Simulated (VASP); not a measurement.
Input of a VASP 6.6.1 run:

INCAR

```
SYSTEM = Zr
ALGO     = Normal         ! electronic algorithm
EDIFF    = 1E-7           ! SCF threshold, eV
EDIFFG   = -0.0325        ! ionic threshold
ENCUT    = 500            ! plane-wave cutoff, eV
GGA      = PE             ! functional
GGA_COMPAT= .False.      
IBRION   = 2              ! ionic algorithm
ISIF     = 3              ! what is computed and relaxed
ISMEAR   = 0              ! smearing method
LASPH    = .True.         ! aspherical terms in the spheres
LCHARG   = .False.        ! write CHGCAR
LREAL    = .False.        ! projectors in reciprocal space
LWAVE    = .False.        ! write WAVECAR
NELM     = 120            ! most SCF steps
NELMIN   = 4            
NSW      = 90             ! ionic steps
PREC     = Accurate       ! precision mode
SIGMA    = 0.1            ! smearing width, eV
```

KPOINTS

```
k-points
0
Gamma
  6 6 6
  0 0 0
```

POSCAR

```
Zr
1.0
    0.0000000000      2.4040514337      2.4040514337
    2.4040514337      0.0000000000      2.4040514337
    2.4040514337      2.4040514337      0.0000000000
Zr
1
Direct
    0.0000000000      0.0000000000      0.0000000000
```

Potentials or basis: VASP PAW PBE potentials, release 64 (Zr_sv).

Command:

```console
$ cat potpaw_PBE.64/Zr_sv/POTCAR > POTCAR
$ mpirun -np 1 vasp_std > vasp.out
```

**Question.** Estimate the space group after relaxing (to 0.05 Å).

**Answer.** Fm-3m (No. 225).

**Question.** Predict the band gap on the k mesh.

**Answer.** Zero (band 6 reaches 9.88 eV, above the bottom of band 7 at 8.78 eV).

**Question.** Predict the relaxed volume.

**Answer.** 23.23 Å³/atom.

Final structure:
```
Zr
1.0
     0.00000    2.26466    2.26466
     2.26466    0.00000    2.26466
     2.26466    2.26466    0.00000
Zr
1
Direct
  0.00000 0.00000 0.00000
```

Caveat: the k points lie up to 0.40 Å⁻¹ apart in the final cell; the volume moved by over 15 % at a fixed basis, so the end points are rough.

Run time: the PBE cell relaxation behind this took 21 s of wall time on one MPI rank of AMD EPYC 7R43 (Zen 3). The host was shared with other jobs, which can slow a run.
